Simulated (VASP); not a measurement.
Wanted: the native input for a VASP 6.6.1 run.

```
Task                   : single point
Functional             : PBE
Potentials or basis    : VASP PAW PBE potentials, release 64 (Cs_sv)
Cutoff                 : 520 eV
k mesh                 : 12 × 12 × 10
Occupations            : gaussian, width 0.1 eV
Spin                   : no spin polarisation
Dipole correction      : no
Further INCAR settings : ALGO = Fast; EDIFF = 1e-06; NBANDS = 10
```

The structure of Cs lies in POSCAR:

```
Cs
1.0
    5.0411007623      0.0000000000      0.0000000000
    0.0000000000      5.0411007623      0.0000000000
    0.0000000000      0.0000000000      5.0532075129
Cs
1
Direct
    0.5000000000      0.5000000000      0.0000000000
```

The cell was generated, and may not be a known phase.

The input as run:

INCAR

```
SYSTEM = Cs
ALGO = Fast ; EDIFF = 1E-6
ENCUT = 520 ; GGA = PE
ISIF = 2 ; ISMEAR = 0
LASPH = .TRUE. ; LCHARG = .TRUE.
LELF = .TRUE. ; LREAL = .FALSE.
LVHAR = .TRUE. ; LWAVE = .FALSE.
NBANDS = 10 ; NELM = 80
PREC = Accurate ; SIGMA = 0.1
```

KPOINTS

```
k-points
0
G
  12 12 10
  0 0 0
```

Potentials or basis: VASP PAW PBE potentials, release 64 (Cs_sv).

Command:

```console
$ cat potpaw_PBE.64/Cs_sv/POTCAR > POTCAR
$ mpirun -np 1 vasp_std > vasp.out
```

Results of the run:

```
Pressure               : 0.0 GPa
Band gap on the k mesh : zero (an odd number of electrons rules out a gap without spin polarisation)
```

Caveat: spin-orbit coupling is left out, which moves the levels of the heavy elements.

Wall time 2.2 min on 1 thread of Intel Xeon 8259CL (shared host), peak memory 0.38 GiB.
